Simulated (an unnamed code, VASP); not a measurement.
InP in VASP and in the unnamed code

```
In P
1.0
     0.00000    2.91343    2.91343
     2.91343    0.00000    2.91343
     2.91343    2.91343    0.00000
In P
1 1
Direct
  0.00000 0.00000 0.00000
  0.25000 0.25000 0.25000
```

Alike in both runs: functional LDA; k mesh 10 × 10 × 10; occupations gaussian, width 0.02 eV; no spin polarisation.

The unnamed code relaxed the structure, and its values are those at the end. VASP's run is a single point on that final structure, the one shown.

```csv
,VASP,unnamed code
version,VASP 6.6.1,unnamed code
potentials or method,"VASP PAW LDA potentials, release 64 (In_d, P)","scalar-relativistic, plane waves, PAW"
plane-wave cutoff (eV),500,420
valence electrons in the cell,18,18
```

```csv
,VASP,unnamed code,unnamed code less VASP
gap on the k mesh at the Fermi level (eV),0.61,0.58,-0.031
least direct gap on the mesh (eV),0.61,0.58,-0.031
pressure (GPa),0.0,0.0,-0.02
```

The unnamed code warns that its potentials were made for another functional, while VASP's fit it. LDA's correlation is that of Perdew and Zunger in VASP and of Perdew and Wang (1992) in the unnamed code.

Cost of the runs:

|  | VASP | unnamed code |
| --- | --- | --- |
| wall time | not given | 5.1 s |
| run on | 1 core | 4 threads |
| processor | AMD EPYC 7R43 (Zen 3) | Arm Neoverse V1 |
| launch command | `mpirun -np 1 vasp_std > vasp.out` | `dft run input.yaml --threads 4 --pin off --max-ram 10240MiB --backend cpu --events-out ev --progress --plain --runs-dir out` |

Each run was timed once on a host shared with other jobs, which can slow it. The unnamed code's time covers its whole relaxation, of 5 steps. The unnamed code was a development build. These times show the scale of the cost.
